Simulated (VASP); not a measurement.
Runs of VASP 6.6.1 on Au. The structure is that of space group P6_3/mmc (No. 194), or close to it. The cells are those of the table. This isn't the form of Au at room conditions, which is fcc.

| task | cell | gap on the mesh (eV) | pressure (GPa) |
| --- | --- | --- | --- |
| relaxation of cell and atoms | relaxed from a = 2.880, b = 2.880, c = 4.703 Å, angles 90.0, 90.0, 120.0°, 2 atoms | none | 0.0 |
| single point | a = 2.742, b = 2.742, c = 4.630 Å, angles 90.0, 90.0, 120.0°, 2 atoms | none | 29.6 |
| single point | a = 2.856, b = 2.856, c = 4.832 Å, angles 90.0, 90.0, 120.0°, 2 atoms | none | -0.3 |
| relaxation of cell and atoms | relaxed to 15 GPa from a = 2.880, b = 2.880, c = 4.703 Å, angles 90.0, 90.0, 120.0°, 2 atoms | none | 15.0 |
| single point | a = 2.706, b = 2.706, c = 4.564 Å, angles 90.0, 90.0, 120.0°, 2 atoms | none | (a) |

Alike in all rows: level PBEsol; potentials or basis VASP PAW PBE potentials, release 64 (Au); no spin polarisation; k mesh 10 × 10 × 5; cutoff (eV) 500; smearing fermi-dirac 0.1 eV.

**Question.** Estimate the missing entries.

**Answer.** (a) 44.6.

Caveats: the PAW data sets were made with another functional, which shifts forces and pressure a little; spin-orbit coupling is left out, which moves the levels of the heavy elements; the cell stands under pressure (at least some runs); the cell is relaxed towards a set pressure, so the run minimises the enthalpy, not the energy (at least some runs).

A k mesh can miss the band edges, and the runs leave out spin-orbit coupling on Au.

A gap of «none» marks levels without a gap at the run's occupations.

Wall times with 2 atoms in the input: PBEsol single point (3 runs), 12 to 18 s each; PBEsol cell relaxation (2 runs), 74 to 99 s each. They ran on one MPI rank of Intel Xeon (Emerald Rapids) or Intel Xeon 8481C. Launch command: `mpirun -np 1 vasp_std > vasp.out`. The times give a sense of scale, and aren't a controlled comparison. The hosts were shared, so the times are rough.
